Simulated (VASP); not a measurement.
# HPbNO4 (P1) in VASP: further runs

The runs below take HPbNO4 through single point, with PBE.

Everything below comes from runs of VASP 6.6.1. Logs are shortened: lines on timing, memory, paths and dates and some standing lists are left out, and cuts for length are marked.

## Step 1: The cell of the first run

The typed cell holds 14 atoms: a = 4.120 Å, b = 6.427 Å, c = 8.387 Å, α = 67.04°, β = 89.96°, γ = 89.98°.

## Step 2: Single point, PBE

INCAR reads:

```
SYSTEM = HPbNO4
PREC = Accurate
ENCUT = 520
EDIFF = 1E-6
ISMEAR = -1
SIGMA = 0.05
LREAL = .FALSE.
LASPH = .TRUE.
NELM = 120
ALGO = Normal
ISIF = 2
LWAVE = .FALSE.
LCHARG = .TRUE.
GGA = PE
LELF = .TRUE.
LVHAR = .TRUE.
NBANDS = 57
GGA_COMPAT = .FALSE.
```

KPOINTS reads:

```
Automatic mesh
0
G
  3 2 2
  0 0 0
```

POSCAR reads:

```
HPbNO4
1.0
    4.1204000000     -0.0008100000     -0.0112000000
    0.0040400000      6.4272200000      0.0536000000
    0.0279100000      3.2070700000      7.7499400000
H Pb N O
2 2 2 8
Direct
    0.8884239152      0.2008071283      0.5067659989
    0.4342878335      0.7863872213      0.5041349570
    0.3947579576      0.3086710289      0.7062443738
    0.8942644424      0.6927412933      0.2925516621
    0.6317089561      0.2003579610      0.2099595550
    0.1330518977      0.8007825451      0.7898172420
    0.9026115611      0.3217642620      0.5484914316
    0.5378849652      0.3936802689      0.1918423948
    0.5383201354      0.1148061481      0.1040808801
    0.8438651346      0.0907901490      0.3279221436
    0.4081267077      0.6613414283      0.4601180291
    0.0382851841      0.6130450382      0.8105706083
    0.0397964444      0.8817149817      0.8985167365
    0.3339000025      0.9041532431      0.6725421185
```

Potentials or basis: VASP PAW PBE potentials, release 64 (H, Pb_d, N, O).

Launch:

```console
cat potpaw_PBE.64/H/POTCAR potpaw_PBE.64/Pb_d/POTCAR potpaw_PBE.64/N/POTCAR potpaw_PBE.64/O/POTCAR > POTCAR
mpirun -np 1 vasp_std > vasp.out
```

OUTCAR:

```text
SYSTEM = HPbNO4
   PREC = Accurate
   ENCUT = 520
   EDIFF = 1E-6
   ISMEAR = -1
   LREAL = .FALSE.
   LASPH = .TRUE.
   NELM = 120
   ISIF = 2
   GGA = PE

 ion  position               nearest neighbor table
   1  0.888  0.201  0.507-   7 0.97
   2  0.434  0.786  0.504-  11 1.01
   3  0.395  0.309  0.706-  11 2.40   7 2.41   7 2.46  14 2.73  12 2.84  13 2.97   4 3.96   4 3.96

   4  0.894  0.693  0.293-  11 2.41  11 2.51   7 2.51  10 2.70   8 2.80   9 2.94   3 3.96   3 3.96

   5  0.632  0.200  0.210-   8 1.25   9 1.27  10 1.30
   6  0.133  0.801  0.790-  12 1.21  14 1.26  13 1.27
   7  0.903  0.322  0.548-   1 0.97   3 2.41   3 2.46   4 2.51
   8  0.538  0.394  0.192-   5 1.25   4 2.80
   9  0.538  0.115  0.104-   5 1.27   4 2.94
  10  0.844  0.091  0.328-   5 1.30   4 2.70
  11  0.408  0.661  0.460-   2 1.01   3 2.40   4 2.41   4 2.51
  12  0.038  0.613  0.811-   6 1.21   3 2.84
  13  0.040  0.882  0.899-   6 1.27   3 2.97
  14  0.334  0.904  0.673-   6 1.26   3 2.73

  LATTYP: Found a triclinic cell.
 ALAT       =     8.3873504134
 B/A-ratio  =     0.7663260086
 C/A-ratio  =     0.4912654293
 COS(alpha) =     0.0004093095
 COS(beta)  =     0.0007408501
 COS(gamma) =     0.3900640650

  Lattice vectors:

 A1 = (  -0.0279100000,  -3.2070700000,  -7.7499400000)
 A2 = (  -0.0040400000,  -6.4272200000,  -0.0536000000)
 A3 = (  -4.1204000000,   0.0008100000,   0.0112000000)

Analysis of symmetry for initial positions (statically):
=====================================================================
 Subroutine PRICEL returns:
 Original cell was already a primitive cell.

 Routine SETGRP: Setting up the symmetry group for a
 triclinic supercell.

 Subroutine GETGRP returns: Found  1 space group operations
 (whereof  1 operations were pure point group operations)
 out of a pool of  2 trial point group operations.

The static configuration has the point symmetry C_1 .

Analysis of symmetry for dynamics (positions and initial velocities):
=====================================================================
 Subroutine PRICEL returns:
 Original cell was already a primitive cell.

 Routine SETGRP: Setting up the symmetry group for a
 triclinic supercell.

 Subroutine GETGRP returns: Found  1 space group operations
 (whereof  1 operations were pure point group operations)
 out of a pool of  2 trial point group operations.

The dynamic configuration has the point symmetry C_1 .

 Subroutine INISYM returns: Found  1 space group operations
 (whereof  1 operations are pure point group operations),
 and found     1 'primitive' translations

----------------------------------------------------------------------------------------

                                     Primitive cell

  volume of cell :     204.5331

  direct lattice vectors                    reciprocal lattice vectors
     4.120400000 -0.000810000 -0.011200000     0.242692644 -0.000145765 -0.000813693
     0.004040000  6.427220000  0.053600000    -0.000144924  0.156127154 -0.064607812
     0.027910000  3.207070000  7.749940000     0.000351735 -0.001080015  0.129478921

  length of vectors
     4.120415301  6.427444765  8.387350413     0.242694051  0.168967093  0.129483903

  position of ions in fractional coordinates (direct lattice)
     0.888423915  0.200807128  0.506765999
     0.434287834  0.786387221  0.504134957
     0.394757958  0.308671029  0.706244374
     0.894264442  0.692741293  0.292551662
     0.631708956  0.200357961  0.209959555
     0.133051898  0.800782545  0.789817242
     0.902611561  0.321764262  0.548491432
     0.537884965  0.393680269  0.191842395
     0.538320135  0.114806148  0.104080880
     0.843865135  0.090790149  0.327922144
     0.408126708  0.661341428  0.460118029
     0.038285184  0.613045038  0.810570608
     0.039796444  0.881714982  0.898516736
     0.333900003  0.904153243  0.672542118

  ion indices of the primitive-cell ions
   primitive index   ion index
                 1           1
                 2           2
                 3           3
                 4           4
                 5           5
                 6           6
                 7           7
                 8           8
                 9           9
                10          10
                11          11
                12          12
                13          13
                14          14

----------------------------------------------------------------------------------------

 KPOINTS: Automatic mesh

Automatic generation of k-mesh.
 Grid dimensions read from file:
 generate k-points for:    3    2    2

 Generating k-lattice:

  Cartesian coordinates                     Fractional coordinates (reciprocal lattice)
     0.080897548 -0.000048588 -0.000271231     0.333333333 -0.000000000 -0.000000000
    -0.000072462  0.078063577 -0.032303906     0.000000000  0.500000000 -0.000000000
     0.000175868 -0.000540007  0.064739460    -0.000000000 -0.000000000  0.500000000

  Length of vectors
     0.080898017  0.084483546  0.064741951

  Shift w.r.t. Gamma in fractional coordinates (k-lattice)
     0.000000000  0.000000000  0.000000000

 Subroutine IBZKPT returns following result:
 ===========================================

 Found      8 irreducible k-points:

 Following reciprocal coordinates:
            Coordinates               Weight
  0.000000  0.000000  0.000000      1.000000
  0.333333  0.000000 -0.000000      2.000000
  0.000000  0.500000  0.000000      1.000000
  0.333333  0.500000  0.000000      2.000000
  0.000000  0.000000  0.500000      1.000000
  0.333333  0.000000  0.500000      2.000000
  0.000000  0.500000  0.500000      1.000000
  0.333333  0.500000  0.500000      2.000000
   k-points           NKPTS =      8   k-points in BZ     NKDIM =      8   number of bands    NBANDS=     57
   number of dos      NEDOS =    301   number of ions     NIONS =     14
   total plane-waves  NPLWV =  98304
   dimension x,y,z NGX =    32 NGY =   48 NGZ =   64
   dimension x,y,z NGXF=    64 NGYF=   96 NGZF=  128
   ions per type =               2   2   2   8
   NGX,Y,Z   is equivalent  to a cutoff of  12.91, 12.42, 12.69 a.u.
   NGXF,Y,Z  is equivalent  to a cutoff of  25.82, 24.83, 25.37 a.u.
 SYSTEM =  HPbNO4
   PREC   = accura    normal or accurate (medium, high low for compatibility)
   ISTART =      0    job   : 0-new  1-cont  2-samecut
   ICHARG =      2    charge: 1-file 2-atom 10-const
   ISPIN  =      1    spin polarized calculation?
   LNONCOLLINEAR =      F non collinear calculations
   LSORBIT =      F    spin-orbit coupling
   LASPH  =      T    aspherical Exc in radial PAW
   ENCUT  =  520.0 eV  38.22 Ry    6.18 a.u.   7.66 11.95 15.59*2*pi/ulx,y,z
   NELM   =    120;   NELMIN=  2; NELMDL= -5     # of ELM steps
   EDIFF  = 0.1E-05   stopping-criterion for ELM
   LREAL  =      F    real-space projection
   EDIFFG = 0.1E-04   stopping-criterion for IOM
   NSW    =      0    number of steps for IOM
   IBRION =     -1    ionic relax: 0-MD 1-quasi-New 2-CG
   NFREE  =      0    steps in history (QN), initial steepest desc. (CG)
   ISIF   =      2    stress and relaxation
   ISYM   =      2    0-nonsym 1-usesym 2-fastsym
   POTIM  = 0.5000    time-step for ionic-motion
   TEBEG  =    0.0;   TEEND  =   0.0 temperature during run
   PSTRESS=    0.0 pullay stress
   NELECT =      88.0000    total number of electrons
   NUPDOWN=      -1.0000    fix difference up-down
   EMIN   =  10.00;   EMAX   =-10.00  energy-range for DOS
   EFERMI =   0.00;   METHOD = LEGACY
   ISMEAR =    -1;   SIGMA  =   0.05  broadening in eV -4-tet -1-fermi 0-gaus
   EFERMI_NEDOS =   21; number of points for ismear=-14 and -15
   IALGO  =     38    algorithm
   IMIX   =      4    mixing-type and parameters
     AMIX     =   0.40;   BMIX     =  1.00
     AMIX_MAG =   1.60;   BMIX_MAG =  1.00
  volume/ion in A,a.u.               =      14.61        98.59
  Fermi-wavevector in a.u.,A,eV,Ry     =   1.235894  2.335501 20.782000  1.527434
  Thomas-Fermi vector in A             =   2.370525
   LORBIT       =      0    0 simple, 1 ext, 2 COOP (PROOUT), +10 PAW based schemes
   GGA     = PE    functional components
   LHFCALC =     F    Hartree Fock is set to
   AEXX    =    0.0000 exact exchange contribution
   IVDW    =     0    specifies the selected vdW correction
   LEPSILON=     F    determine dielectric tensor
   LRPA    =     F    only Hartree local field effects (RPA)
 non-spin polarized calculation
  energy-cutoff  :      520.00
  volume of cell :      204.53
 maximum number of plane-waves:      5525
 NGX is ok and might be reduce to    30

 number of electron      87.9999987 magnetization

 Free energy of the ion-electron system (eV)
  ---------------------------------------------------
  ext. energy  EPLUGINS =         0.00000000
  ---------------------------------------------------
  free energy    TOTEN  =       -81.00211856 eV

  energy without entropy =      -81.00211856  energy(sigma->0) =      -81.00211856

 E-fermi :   1.8595     XC(G=0):  -8.5872

 val. band max:        0.6973823501   @ k =   0.3333   0.5000   0.5000
 cond. band min:       3.7665882878   @ k =   0.3333   0.0000  -0.0000
 fundamental gap:      3.0692059378
 Fermi energy:         1.8594671849

 k-point     1 :       0.0000    0.0000    0.0000
  band No.  band energies     occupation
      1     -25.3464      2.00000
      2     -24.7788      2.00000
      3     -19.8955      2.00000
      4     -19.5487      2.00000
      5     -19.2851      2.00000
      6     -19.1423      2.00000
[... 48 lines left out ...]
     55       9.5177      0.00000
     56      10.1958      0.00000

 k-point     2 :       0.3333    0.0000   -0.0000
  band No.  band energies     occupation
      1     -25.3342      2.00000
      2     -24.7651      2.00000
      3     -19.9066      2.00000
      4     -19.5476      2.00000
      5     -19.2855      2.00000
      6     -19.1609      2.00000
[... 48 lines left out ...]
     55       9.9290      0.00000
     56      10.4078      0.00000

 k-point     3 :       0.0000    0.5000    0.0000
  band No.  band energies     occupation
      1     -25.3457      2.00000
      2     -24.7780      2.00000
      3     -19.8979      2.00000
      4     -19.5543      2.00000
      5     -19.2859      2.00000
      6     -19.1409      2.00000
[... 48 lines left out ...]
     55       9.9368      0.00000
     56      10.5061      0.00000

 k-point     4 :       0.3333    0.5000    0.0000
  band No.  band energies     occupation
      1     -25.3336      2.00000
      2     -24.7644      2.00000
      3     -19.9085      2.00000
      4     -19.5515      2.00000
      5     -19.2857      2.00000
      6     -19.1596      2.00000
[... 48 lines left out ...]
     55       9.5900      0.00000
     56      10.1959      0.00000

 k-point     5 :       0.0000    0.0000    0.5000
  band No.  band energies     occupation
      1     -25.3463      2.00000
      2     -24.7789      2.00000
      3     -19.8950      2.00000
      4     -19.5490      2.00000
      5     -19.2839      2.00000
      6     -19.1443      2.00000
[... 48 lines left out ...]
     55       9.8896      0.00000
     56      10.2142      0.00000

 k-point     6 :       0.3333    0.0000    0.5000
  band No.  band energies     occupation
      1     -25.3341      2.00000
      2     -24.7651      2.00000
      3     -19.9065      2.00000
      4     -19.5477      2.00000
      5     -19.2851      2.00000
      6     -19.1614      2.00000
[... 48 lines left out ...]
     55      10.1155      0.00000
     56      10.3825      0.00000

 k-point     7 :       0.0000    0.5000    0.5000
  band No.  band energies     occupation
      1     -25.3457      2.00000
      2     -24.7780      2.00000
      3     -19.8984      2.00000
      4     -19.5548      2.00000
      5     -19.2839      2.00000
      6     -19.1426      2.00000
[... 48 lines left out ...]
     55       9.5969      0.00000
     56      10.1746      0.00000

 k-point     8 :       0.3333    0.5000    0.5000
  band No.  band energies     occupation
      1     -25.3336      2.00000
      2     -24.7643      2.00000
      3     -19.9086      2.00000
      4     -19.5517      2.00000
      5     -19.2851      2.00000
      6     -19.1600      2.00000
[... 48 lines left out ...]
     55       9.9054      0.00000
     56      10.1124      0.00000
 [bands above 56 left out]

------------------------ aborting loop because EDIFF is reached ----------------------------------------

  FORCE on cell =-STRESS in cart. coord.  units (eV):
  Direction    XX          YY          ZZ          XY          YZ          ZX
  --------------------------------------------------------------------------------------
  -------------------------------------------------------------------------------------
  Total        0.3751573      4.3948208      0.1245243      0.9907426      0.0158230     -1.2039027
  in kB        2.9387349     34.4261317      0.9754417      7.7608249      0.1239469     -9.4305812
  external PRESSURE =      12.7801028 kB  Pullay stress =       0.0000000 kB

 VOLUME and BASIS-vectors are now :
 -----------------------------------------------------------------------------
  energy-cutoff  :      520.00
  volume of cell :      204.53
      direct lattice vectors                 reciprocal lattice vectors
     4.120400000 -0.000810000 -0.011200000     0.242692644 -0.000145765 -0.000813693
     0.004040000  6.427220000  0.053600000    -0.000144924  0.156127154 -0.064607812
     0.027910000  3.207070000  7.749940000     0.000351735 -0.001080015  0.129478921

 POSITION                                       TOTAL-FORCE (eV/Angst)
 -----------------------------------------------------------------------------------
      3.67562      2.91515      3.92822         0.095329     -0.555011     -0.465255
      1.80669      6.67073      3.94430        -0.438118     -0.981550     -0.125541
      1.64752      4.24855      5.48548        -0.090524     -0.047175      0.395700
      3.69569      5.38991      2.29437         0.014393     -0.202751     -0.092049
      2.60956      1.96059      1.63084         0.546135     -0.426646     -0.883681
      0.57351      7.67970      6.16247         0.027045      1.333814      1.832318
      3.73573      3.82637      4.25791         0.064492      0.701946      0.235655
      2.22325      3.14509      1.50184        -0.066118      0.238453      0.405749
      2.22146      1.07124      0.80674         0.059112      0.050828      0.630636
      3.48658      1.63451      2.53679        -0.585756     -0.020159     -0.107637
      1.69716      5.72589      3.59676         0.315351      1.167991     -0.027905
      0.18285      6.53970      6.31430        -0.978764     -3.176147     -0.250097
      0.19262      8.54855      7.01026         0.183522      0.966656     -0.404852
      1.39822      7.96781      5.25688         0.853902      0.949751     -1.143041
 -----------------------------------------------------------------------------------
    total drift:                                0.000059     -0.002073      0.001083

  FREE ENERGIE OF THE ION-ELECTRON SYSTEM (eV)
  ---------------------------------------------------
  free  energy   TOTEN  =       -81.0021185572 eV

  energy  without entropy=      -81.0021185571  energy(sigma->0) =      -81.00211856
```

Wall time 4.8 min (1 thread of Intel Xeon 8481C, shared host); peak memory 0.34 GiB.

Results:

```
Free energy            : -81.0021 eV
Pressure               : 1.3 GPa
Largest force          : 3.333 eV/Å
Band gap on the k mesh : 3.07 eV
```

Forces in eV/Å, atoms in the order of the input:
```
H    0.095 -0.555 -0.465
H   -0.438 -0.982 -0.126
Pb  -0.091 -0.047  0.396
Pb   0.014 -0.203 -0.092
N    0.546 -0.427 -0.884
N    0.027  1.334  1.832
O    0.064  0.702  0.236
O   -0.066  0.238  0.406
O    0.059  0.051  0.631
O   -0.586 -0.020 -0.108
O    0.315  1.168 -0.028
O   -0.979 -3.176 -0.250
O    0.184  0.967 -0.405
O    0.854  0.950 -1.143
```

Stress tensor (GPa, compression positive):
```
 0.29  0.78 -0.94
 0.78  3.44  0.01
-0.94  0.01  0.10
```

Caveat: the k points lie up to 0.53 Å⁻¹ apart; the standard files for N, O and F lose accuracy on very short bonds; spin-orbit coupling is left out, which moves the levels of the heavy elements; forces of over 1 eV/Å act on the atoms, so gaps and moduli don't describe the material at rest. A k mesh can miss the band edges.

(Part 1 of 2 ends here.)
